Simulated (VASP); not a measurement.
Input of a VASP 6.6.1 run:

The input INCAR:

```
PREC = Accurate
ENCUT = 600
EDIFF = 1E-6
ISMEAR = 0
SIGMA = 0.02
LREAL = False
LASPH = True
NELM = 120
ALGO = Normal
ISIF = 2
LWAVE = False
LCHARG = False
GGA = PE
NBANDS = 28
GGA_COMPAT = False
```

The input KPOINTS:

```
regular mesh
0
Gamma
  10 10 8
```

File POSCAR:

```
PbO
1.0
    4.0563650782      0.0000000000      0.0000000000
    0.0000000000      4.0563650782      0.0000000000
    0.0000000000      0.0000000000      5.6093577470
Pb O
2 2
Direct
    0.0000000000      0.5000000000      0.7878069705
    0.5000000000      0.0000000000      0.2121930295
    0.5000000000      0.5000000000      0.0000000000
    0.0000000000      0.0000000000      0.0000000000
```

Potentials or basis: VASP PAW PBE potentials, release 64 (Pb_d, O).

Launch:

```sh
$ cat potpaw_PBE.64/Pb_d/POTCAR potpaw_PBE.64/O/POTCAR > POTCAR
$ mpirun -np 1 vasp_std > vasp.out
```

(1) What does it give for the pressure?

(2) What does it give for the largest force?

(3) What does it give for the band gap on the k mesh?

Results:

(1) 0.0 GPa.

(2) 0.033 eV/Å.

(3) 1.80 eV (least direct gap 1.90 eV).

Caveat: spin-orbit coupling is left out, which moves the levels of the heavy elements.

Timing: the PBE single point behind this (4 atoms in its input) took 6.5 min on one MPI rank of virtual AMD Turin. The host was shared with other jobs, which can slow a run.
